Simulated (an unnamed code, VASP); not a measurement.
Given: the input of a run of VASP 6.6.1 on CrCuO2.

INCAR

```
SYSTEM = CrCuO2
PREC = Accurate
ENCUT = 600
EDIFF = 1E-6
ISMEAR = -1
SIGMA = 0.05
LREAL = .False.
LASPH = .True.
NELM = 200
ALGO = Normal
ISIF = 2
LWAVE = .False.
LCHARG = .False.
ISPIN = 2
MAGMOM = 0.6 3 0 0
LORBIT = 11
LMAXMIX = 4
GGA = PS
NBANDS = 30
GGA_COMPAT = .False.
```

File KPOINTS:

```
Automatic mesh
0
Gamma
  10 10 10
  0 0 0
```

File POSCAR:

```
CrCuO2
1.0
    1.4965459823      0.8640312257      5.7377494445
   -1.4965459823      0.8640312257      5.7377494445
    0.0000000000     -1.7280624515      5.7377494445
Cu Cr O
1 1 2
Direct
    0.0000000000      0.0000000000      0.0000000000
    0.5000000000      0.5000000000      0.5000000000
    0.8920800000      0.8920800000      0.8920800000
    0.1079200000      0.1079200000      0.1079200000
```

Potentials or basis: VASP PAW PBE potentials, release 64 (Cu, Cr_pv, O).

Run with:

```console
$ cat potpaw_PBE.64/Cu/POTCAR potpaw_PBE.64/Cr_pv/POTCAR potpaw_PBE.64/O/POTCAR > POTCAR
$ mpirun -np 1 vasp_std > vasp.out
```

Problem. Translate it to the unnamed code. Potentials there: all-electron LAPW, scalar-relativistic.

Solution. As run (the cutoff follows the program's own potentials):

The input input.yaml:

```yaml
crystal:
  lattice:
    - [1.4965459823, 0.8640312257, 5.7377494445]
    - [-1.4965459823, 0.8640312257, 5.7377494445]
    - [0.0, -1.7280624515, 5.7377494445]
  atoms:
    - { symbol: Cu, position: [0.0, 0.0, 0.0], spin: 0.6 }
    - { symbol: Cr, position: [0.5, 0.5, 0.5], spin: 3.0 }
    - { symbol: O, position: [0.89208, 0.89208, 0.89208] }
    - { symbol: O, position: [0.10792, 0.10792, 0.10792] }
kpoints:
  mp_grid: { grid: [10, 10, 10] }
scf:
  occupations: { method: fermi_dirac, width: 0.05 }
hamiltonian:
  xc: pbesol
  pseudopotentials: { kind: all_electron, lapw: { basis_error: 0.001 } }
magnetization:
  spin_polarized: true
output:
  forces: true
  stress: true
  eigenvalues: true
```

Potentials or basis: all-electron LAPW, scalar-relativistic.

The run is started by

```sh
$ dft run input.yaml --threads 4 --pin off --max-ram 12288MiB --backend cpu --events-out ev --progress --plain --runs-dir out
```

Both were run:

|  | VASP | unnamed code | unnamed code less VASP |
| --- | --- | --- | --- |
| gap on the k mesh at the Fermi level (eV) | 0.94 | 0.96 | +0.019 |
| least direct gap on the mesh (eV) | 1.09 | 1.11 | +0.021 |
| pressure (GPa) | -6.5 | -6.9 | -0.48 |
| traceless stress, the component that is largest in VASP (GPa) | -2.38 | -2.87 | -0.492 |
| rms of the force components (eV/Å) | 0.059 | 0.050 | -0.0086 |
| net moment per atom (μB) | 0.75 | 0.75 | 0.000 |
| size of the moment on the site where the two differ most (μB) | 2.83 | 2.60 | -0.234 |

VASP's potentials were made for PBE, not for PBEsol. Site moments also hang on the region over which each program counts them. Atom by atom the forces differ by 0.009 eV/Å (rms over components). The unnamed code ran all-electron here, and VASP with PAW potentials.

Run times:

|  | VASP | unnamed code |
| --- | --- | --- |
| wall time | not given | 101 s |
| run on | 1 core | 4 threads |
| processor | Intel Xeon Platinum 8488C (Sapphire Rapids) | Arm Neoverse N1 |
| launch command | `mpirun -np 1 vasp_std > vasp.out` | `dft run input.yaml --threads 4 --pin off --max-ram 12288MiB --backend cpu --events-out ev --progress --plain --runs-dir out` |

Each time is that of a single run on a shared host, so it is rough. A run may also have computed things that aren't shown. The unnamed code was a development build.
